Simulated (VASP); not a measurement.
A run of VASP 6.6.1 is set up as follows.

INCAR

```
PREC     = Accurate       # precision mode
ENCUT    = 750            # plane-wave cutoff, eV
EDIFF    = 1E-6           # SCF threshold, eV
ISMEAR   = 0              # smearing method
SIGMA    = 0.1            # smearing width, eV
LREAL    = False          # projectors in reciprocal space
LASPH    = True           # aspherical terms in the spheres
NELM     = 120            # most SCF steps
ALGO     = Normal         # electronic algorithm
ISIF     = 2              # what is computed and relaxed
LWAVE    = False          # write WAVECAR
LCHARG   = True           # write CHGCAR
GGA      = PE             # functional
LELF     = True           # ELF
LVHAR    = True         
NBANDS   = 38             # bands
GGA_COMPAT= False
```

Contents of KPOINTS:

```
Automatic mesh
0
Gamma
  12 12 2
```

File POSCAR:

```
Li3ZrO
1.0
    3.1542248613      0.0000000000      0.0000000000
   -1.5771124306      2.7316388592      0.0000000000
    0.0000000000      0.0000000000     19.9368773053
Li Zr O
6 2 2
Direct
    0.6666666667      0.3333333333      0.1808349179
    0.3333333333      0.6666666667      0.3223555122
    0.6666666667      0.3333333333      0.4409472752
    0.3333333333      0.6666666667      0.8191650821
    0.6666666667      0.3333333333      0.6776444878
    0.3333333333      0.6666666667      0.5590527248
    0.3333333333      0.6666666667      0.0630270929
    0.6666666667      0.3333333333      0.9369729071
    0.0000000000      0.0000000000      0.1327627984
    0.0000000000      0.0000000000      0.8672372016
```

Potentials or basis: VASP PAW PBE potentials, release 64 (Li_sv, Zr_sv, O).

The run is started by

```bash
$ cat potpaw_PBE.64/Li_sv/POTCAR potpaw_PBE.64/Zr_sv/POTCAR potpaw_PBE.64/O/POTCAR > POTCAR
$ mpirun -np 1 vasp_std > vasp.out
```

(1) What does it give for the largest force?

(2) What does it give for the band gap on the k mesh?

(3) What does it give for the pressure?

Answers

(1) 0.024 eV/Å.

(2) zero (bands 27 and 28 overlap by 2.64 eV).

(3) 0.8 GPa.

Run time: the PBE single point behind this (10 atoms in its input) took 6.2 min of wall time on one MPI rank of virtual AMD Turin. The host was shared with other jobs, which can slow a run.
